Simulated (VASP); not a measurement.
# AlGaN2 (P-4m2) in VASP: single point with r2SCAN

Aim: the single point of AlGaN2 with r2SCAN.

Everything below comes from runs of VASP 6.6.1. Logs are shortened: lines on timing, memory, paths and dates and some standing lists are left out, and cuts for length are marked.

## 1. The cell of the first run

Symmetry: P-4m2, No. 115, tetragonal system. The conventional cell has a = 2.953 Å, b = 2.953 Å, c = 4.994 Å, α = 90.00°, β = 90.00°, γ = 90.00°. Within 2.5 Å of Al (site symmetry -4m2) lie 4 N at 1.90 Å. Within 2.6 Å of Ga (site symmetry -4m2) lie 4 N at 1.97 Å. N (site symmetry 2mm) has 2 Al at 1.90 Å and 2 Ga at 1.97 Å within 2.5 Å.

## 2. Single point, r2SCAN

File POSCAR:

```
AlGaN2
1.0
    2.9534664437      0.0000000000      0.0000000000
    0.0000000000      2.9534664437      0.0000000000
    0.0000000000      0.0000000000      4.9939164295
Al Ga N
1 1 2
Direct
    0.5000000000      0.5000000000      0.5000000000
    0.0000000000      0.0000000000      0.0000000000
    0.5000000000      0.0000000000      0.7390831718
    0.0000000000      0.5000000000      0.2609168282
```

File INCAR.step1:

```
SYSTEM = AlGaN2
PREC = Accurate
ENCUT = 1460
ISMEAR = 0
SIGMA = 0.05
LREAL = .False.
LASPH = .True.
NELM = 120
NBANDS = 21
GGA = PE
ALGO = Normal
EDIFF = 1E-5
LWAVE = .True.
LCHARG = .False.
GGA_COMPAT = .False.
```

File INCAR.step2:

```
SYSTEM = AlGaN2
PREC = Accurate
ENCUT = 1460
EDIFF = 1E-6
ISMEAR = 0
SIGMA = 0.05
LREAL = .False.
LASPH = .True.
NELM = 120
ALGO = Normal
ISIF = 2
LWAVE = .False.
LCHARG = .False.
METAGGA = R2SCAN
LMIXTAU = .True.
NBANDS = 21
ISTART = 1
GGA_COMPAT = .False.
```

File KPOINTS:

```
Automatic mesh
0
Gamma
  8 8 6
  0 0 0
```

Potentials or basis: VASP PAW PBE potentials, release 64 (Al, Ga_d, N_h).

On the command line:

```console
$ cat potpaw_PBE.64/Al/POTCAR potpaw_PBE.64/Ga_d/POTCAR potpaw_PBE.64/N_h/POTCAR > POTCAR
$ cp INCAR.step1 INCAR
$ mpirun -np 1 vasp_std > vasp.out
$ cp INCAR.step2 INCAR
$ mpirun -np 1 vasp_std > vasp.out
```

OUTCAR:

```text
SYSTEM = AlGaN2
   PREC = Accurate
   ENCUT = 1460
   EDIFF = 1E-6
   ISMEAR = 0
   LREAL = .False.
   LASPH = .True.
   NELM = 120
   ISIF = 2
   METAGGA = R2SCAN
   ISTART = 1

 ion  position               nearest neighbor table
   1  0.500  0.500  0.500-   3 1.90   4 1.90   3 1.90   4 1.90
   2  0.000  0.000  0.000-   3 1.97   4 1.97   4 1.97   3 1.97
   3  0.500  0.000  0.739-   1 1.90   1 1.90   2 1.97   2 1.97
   4  0.000  0.500  0.261-   1 1.90   1 1.90   2 1.97   2 1.97

  LATTYP: Found a simple tetragonal cell.
 ALAT       =     2.9534664437
 C/A-ratio  =     1.6908661482

  Lattice vectors:

 A1 = (   2.9534664437,   0.0000000000,   0.0000000000)
 A2 = (   0.0000000000,   2.9534664437,   0.0000000000)
 A3 = (   0.0000000000,   0.0000000000,   4.9939164295)

Analysis of symmetry for initial positions (statically):
=====================================================================
 Subroutine PRICEL returns:
 Original cell was already a primitive cell.

 Routine SETGRP: Setting up the symmetry group for a
 simple tetragonal supercell.

 Subroutine GETGRP returns: Found  8 space group operations
 (whereof  8 operations were pure point group operations)
 out of a pool of 16 trial point group operations.

The static configuration has the point symmetry D_2d.

Analysis of symmetry for dynamics (positions and initial velocities):
=====================================================================
 Subroutine PRICEL returns:
 Original cell was already a primitive cell.

 Routine SETGRP: Setting up the symmetry group for a
 simple tetragonal supercell.

 Subroutine GETGRP returns: Found  8 space group operations
 (whereof  8 operations were pure point group operations)
 out of a pool of 16 trial point group operations.

The dynamic configuration has the point symmetry D_2d.

 Subroutine INISYM returns: Found  8 space group operations
 (whereof  8 operations are pure point group operations),
 and found     1 'primitive' translations

----------------------------------------------------------------------------------------

                                     Primitive cell

  volume of cell :      43.5618

  direct lattice vectors                    reciprocal lattice vectors
     2.953466444  0.000000000  0.000000000     0.338585191  0.000000000  0.000000000
     0.000000000  2.953466444  0.000000000     0.000000000  0.338585191  0.000000000
     0.000000000  0.000000000  4.993916429     0.000000000  0.000000000  0.200243639

  length of vectors
     2.953466444  2.953466444  4.993916429     0.338585191  0.338585191  0.200243639

  position of ions in fractional coordinates (direct lattice)
     0.500000000  0.500000000  0.500000000
     0.000000000  0.000000000  0.000000000
     0.500000000  0.000000000  0.739083172
     0.000000000  0.500000000  0.260916828

  ion indices of the primitive-cell ions
   primitive index   ion index
                 1           1
                 2           2
                 3           3
                 4           4

----------------------------------------------------------------------------------------

 KPOINTS: Automatic mesh

Automatic generation of k-mesh.
 Grid dimensions read from file:
 generate k-points for:    8    8    6

 Generating k-lattice:

  Cartesian coordinates                     Fractional coordinates (reciprocal lattice)
     0.042323149  0.000000000  0.000000000     0.125000000  0.000000000  0.000000000
     0.000000000  0.042323149  0.000000000     0.000000000  0.125000000  0.000000000
     0.000000000  0.000000000  0.033373940     0.000000000  0.000000000  0.166666667

  Length of vectors
     0.042323149  0.042323149  0.033373940

  Shift w.r.t. Gamma in fractional coordinates (k-lattice)
     0.000000000  0.000000000  0.000000000

 Subroutine IBZKPT returns following result:
 ===========================================

 Found     60 irreducible k-points:

 Following reciprocal coordinates:
            Coordinates               Weight
  0.000000  0.000000  0.000000      1.000000
  0.125000  0.000000  0.000000      4.000000
  0.250000  0.000000  0.000000      4.000000
  0.375000  0.000000  0.000000      4.000000
  0.500000  0.000000  0.000000      2.000000
  0.125000  0.125000  0.000000      4.000000
[... 16 lines left out ...]
  0.375000  0.125000  0.166667     16.000000
  0.500000  0.125000  0.166667      8.000000
 [... further k-points ...]
   k-points           NKPTS =     60   k-points in BZ     NKDIM =     60   number of bands    NBANDS=     21
   number of dos      NEDOS =    301   number of ions     NIONS =      4
   total plane-waves  NPLWV = 102400
   dimension x,y,z NGX =    40 NGY =   40 NGZ =   64
   dimension x,y,z NGXF=    80 NGYF=   80 NGZF=  128
   ions per type =               1   1   2
   NGX,Y,Z   is equivalent  to a cutoff of  22.52, 22.52, 21.31 a.u.
   NGXF,Y,Z  is equivalent  to a cutoff of  45.03, 45.03, 42.61 a.u.
 SYSTEM =  AlGaN2
   PREC   = accura    normal or accurate (medium, high low for compatibility)
   ISTART =      1    job   : 0-new  1-cont  2-samecut
   ICHARG =      0    charge: 1-file 2-atom 10-const
   ISPIN  =      1    spin polarized calculation?
   LNONCOLLINEAR =      F non collinear calculations
   LSORBIT =      F    spin-orbit coupling
   LASPH  =      T    aspherical Exc in radial PAW
   ENCUT  = 1460.0 eV 107.31 Ry   10.36 a.u.   9.20  9.20 15.56*2*pi/ulx,y,z
   NELM   =    120;   NELMIN=  2; NELMDL=  0     # of ELM steps
   EDIFF  = 0.1E-05   stopping-criterion for ELM
   LREAL  =      F    real-space projection
   EDIFFG = 0.1E-04   stopping-criterion for IOM
   NSW    =      0    number of steps for IOM
   IBRION =     -1    ionic relax: 0-MD 1-quasi-New 2-CG
   NFREE  =      0    steps in history (QN), initial steepest desc. (CG)
   ISIF   =      2    stress and relaxation
   ISYM   =      2    0-nonsym 1-usesym 2-fastsym
   POTIM  = 0.5000    time-step for ionic-motion
   TEBEG  =    0.0;   TEEND  =   0.0 temperature during run
   PSTRESS=    0.0 pullay stress
   NELECT =      26.0000    total number of electrons
   NUPDOWN=      -1.0000    fix difference up-down
   EMIN   =  10.00;   EMAX   =-10.00  energy-range for DOS
   EFERMI =   0.00;   METHOD = LEGACY
   ISMEAR =     0;   SIGMA  =   0.05  broadening in eV -4-tet -1-fermi 0-gaus
   EFERMI_NEDOS =   21; number of points for ismear=-14 and -15
   IALGO  =     38    algorithm
   IMIX   =      4    mixing-type and parameters
     AMIX     =   0.40;   BMIX     =  1.00
     AMIX_MAG =   1.60;   BMIX_MAG =  1.00
  volume/ion in A,a.u.               =      10.89        73.49
  Fermi-wavevector in a.u.,A,eV,Ry     =   1.378365  2.604732 25.849565  1.899889
  Thomas-Fermi vector in A             =   2.503433
   LORBIT       =      0    0 simple, 1 ext, 2 COOP (PROOUT), +10 PAW based schemes
   METAGGA = R2SCAN    functional components
   LHFCALC =     F    Hartree Fock is set to
   AEXX    =    0.0000 exact exchange contribution
   IVDW    =     0    specifies the selected vdW correction
   LEPSILON=     F    determine dielectric tensor
   LRPA    =     F    only Hartree local field effects (RPA)
 non-spin polarized calculation
 Gauss-broadening in eV      SIGMA  =   0.05
  energy-cutoff  :     1460.00
  volume of cell :       43.56
 maximum number of plane-waves:      5550
 NGX is ok and might be reduce to    40

 number of electron      26.0000000 magnetization

 Free energy of the ion-electron system (eV)
  ---------------------------------------------------
  ext. energy  EPLUGINS =         0.00000000
  ---------------------------------------------------
  free energy    TOTEN  =       -40.51554514 eV

  energy without entropy =      -40.51554514  energy(sigma->0) =      -40.51554514

 E-fermi :   6.4361     XC(G=0): -12.0956

 val. band max:        6.1876763807   @ k =   0.2500   0.0000   0.0000
 cond. band min:       8.9050315247   @ k =   0.0000   0.0000   0.0000
 fundamental gap:      2.7173551440
 Fermi energy:         6.4361415877

 k-point     1 :       0.0000    0.0000    0.0000
  band No.  band energies     occupation
      1     -10.5080      2.00000
      2      -9.0797      2.00000
      3      -7.6607      2.00000
      4      -7.6607      2.00000
      5      -7.6275      2.00000
      6      -7.5382      2.00000
[... 13 lines left out ...]
     20      18.1895      0.00000
     21      21.4968      0.00000

 k-point     2 :       0.1250    0.0000    0.0000
  band No.  band energies     occupation
      1     -10.3558      2.00000
      2      -9.0641      2.00000
      3      -7.7132      2.00000
      4      -7.6574      2.00000
      5      -7.5884      2.00000
      6      -7.5524      2.00000
[... 13 lines left out ...]
     20      18.7956      0.00000
     21      21.6975      0.00000

 k-point     3 :       0.2500    0.0000    0.0000
  band No.  band energies     occupation
      1      -9.9543      2.00000
      2      -9.0371      2.00000
      3      -7.7476      2.00000
      4      -7.6494      2.00000
      5      -7.5865      2.00000
      6      -7.4877      2.00000
[... 13 lines left out ...]
     20      18.9612      0.00000
     21      21.3404      0.00000

 k-point     4 :       0.3750    0.0000    0.0000
  band No.  band energies     occupation
      1      -9.4926      2.00000
      2      -9.0302      2.00000
      3      -7.7170      2.00000
      4      -7.6413      2.00000
      5      -7.6202      2.00000
      6      -7.2840      2.00000
[... 13 lines left out ...]
     20      19.4189      0.00000
     21      20.4618      0.00000

 k-point     5 :       0.5000    0.0000    0.0000
  band No.  band energies     occupation
      1      -9.2729      2.00000
      2      -9.0445      2.00000
      3      -7.6902      2.00000
      4      -7.6373      2.00000
      5      -7.6348      2.00000
      6      -7.0440      2.00000
[... 13 lines left out ...]
     20      19.6577      0.00000
     21      20.0598      0.00000

 k-point     6 :       0.1250    0.1250    0.0000
  band No.  band energies     occupation
      1     -10.2090      2.00000
      2      -9.0460      2.00000
      3      -7.7196      2.00000
      4      -7.6789      2.00000
      5      -7.5754      2.00000
      6      -7.5429      2.00000
[... 13 lines left out ...]
     20      19.4205      0.00000
     21      20.7864      0.00000

 k-point     7 :       0.2500    0.1250    0.0000
  band No.  band energies     occupation
      1      -9.8259      2.00000
      2      -9.0122      2.00000
      3      -7.7366      2.00000
      4      -7.6577      2.00000
      5      -7.6085      2.00000
      6      -7.4466      2.00000
[... 13 lines left out ...]
     20      19.5427      0.00000
     21      20.3423      0.00000
[... 291 lines left out ...]
      1      -9.2803      2.00000
      2      -9.0334      2.00000
      3      -7.6818      2.00000
      4      -7.6376      2.00000
      5      -7.6348      2.00000
      6      -7.0488      2.00000
[... 13 lines left out ...]
     20      19.1714      0.00000
     21      19.8799      0.00000

 k-point    21 :       0.1250    0.1250    0.1667
  band No.  band energies     occupation
      1     -10.1254      2.00000
      2      -9.0945      2.00000
      3      -7.7272      2.00000
      4      -7.6726      2.00000
      5      -7.5752      2.00000
      6      -7.5421      2.00000
[... 13 lines left out ...]
     20      19.4349      0.00000
     21      20.7422      0.00000

 k-point    22 :       0.2500    0.1250    0.1667
  band No.  band energies     occupation
      1      -9.7647      2.00000
      2      -9.0411      2.00000
      3      -7.7365      2.00000
      4      -7.6513      2.00000
      5      -7.6083      2.00000
      6      -7.4403      2.00000
[... 13 lines left out ...]
     20      19.4610      0.00000
     21      20.2922      0.00000

 k-point    23 :       0.3750    0.1250    0.1667
  band No.  band energies     occupation
      1      -9.3777      2.00000
      2      -9.0012      2.00000
      3      -7.7085      2.00000
      4      -7.6479      2.00000
      5      -7.6173      2.00000
      6      -7.2079      2.00000
[... 13 lines left out ...]
     20      18.9590      0.00000
     21      20.2024      0.00000

 k-point    24 :       0.5000    0.1250    0.1667
  band No.  band energies     occupation
      1      -9.2169      2.00000
      2      -8.9855      2.00000
      3      -7.6932      2.00000
      4      -7.6618      2.00000
      5      -7.6032      2.00000
      6      -6.9602      2.00000
[... 13 lines left out ...]
     20      19.2688      0.00000
     21      19.8755      0.00000

 [... further k-points ...]
[... 5 lines left out ...]
  --------------------------------------------------------------------------------------
  -------------------------------------------------------------------------------------
  Total        3.0956851      3.0956851     -7.4858179      0.0000000      0.0000000      0.0000000
  in kB      113.8575956    113.8575956   -275.3242667      0.0000000      0.0000000      0.0000000
  external PRESSURE =     -15.8696918 kB  Pullay stress =       0.0000000 kB

 VOLUME and BASIS-vectors are now :
 -----------------------------------------------------------------------------
  energy-cutoff  :     1460.00
  volume of cell :       43.56
      direct lattice vectors                 reciprocal lattice vectors
     2.953466444  0.000000000  0.000000000     0.338585191  0.000000000  0.000000000
     0.000000000  2.953466444  0.000000000     0.000000000  0.338585191  0.000000000
     0.000000000  0.000000000  4.993916429     0.000000000  0.000000000  0.200243639

 POSITION                                       TOTAL-FORCE (eV/Angst)
 -----------------------------------------------------------------------------------
      1.47673      1.47673      2.49696        -0.000000     -0.000000      0.000000
      0.00000      0.00000      0.00000         0.000000      0.000000      0.000000
      1.47673      0.00000      3.69092        -0.000000      0.000000      0.135126
      0.00000      1.47673      1.30300         0.000000      0.000000     -0.135126
 -----------------------------------------------------------------------------------
    total drift:                               -0.000000      0.000000     -0.000000

  FREE ENERGIE OF THE ION-ELECTRON SYSTEM (eV)
  ---------------------------------------------------
  free  energy   TOTEN  =       -40.5155451385 eV

  energy  without entropy=      -40.5155451385  energy(sigma->0) =      -40.51554514
```

Run time: 15 min. Hardware: 1 thread of Intel Xeon Platinum 8259CL at 2.50GHz (Skylake/Cascade Lake), shared host; peak memory 0.53 GiB.

Results:

```yaml
Free_energy: -40.5155 eV
Pressure: -1.6 GPa
Largest_force: 0.135 eV/Å
Band_gap_on_the_k_mesh: 2.72 eV (least direct gap 2.75 eV)
```

Forces on the atoms (eV/Å):
```
Al   0.000  0.000  0.000
Ga   0.000  0.000  0.000
N    0.000  0.000  0.135
N    0.000  0.000 -0.135
```

Levels at points of the mesh, in eV from the valence-band top:
```
           k point  band 10  band 11  band 12  band 13  band 14  band 15  band 16  band 17
(0.00, 0.00, 0.00)    -1.74    -1.32    -0.04    -0.04     2.72     4.59     9.89    11.29
(0.50, 0.00, 0.00)    -4.15    -4.03    -0.59    -0.17     7.10     7.18     8.60     9.65
(0.50, 0.50, 0.00)    -3.12    -3.12    -3.08    -3.07     3.20     3.20     5.48     8.43
(0.00, 0.00, 0.50)    -1.24    -1.24    -0.67    -0.67     5.28     5.59     7.47    10.43
(0.50, 0.00, 0.50)    -2.02    -1.99    -0.59    -0.12     4.34     5.53     9.78    10.02
(0.50, 0.50, 0.50)    -4.26    -3.64    -3.60    -3.60     5.50     5.50     8.35     8.74
```

Caveat: the stress differs along the axes, from -28 to 11 GPa; the PAW data sets were made with another functional, which shifts forces and pressure a little.
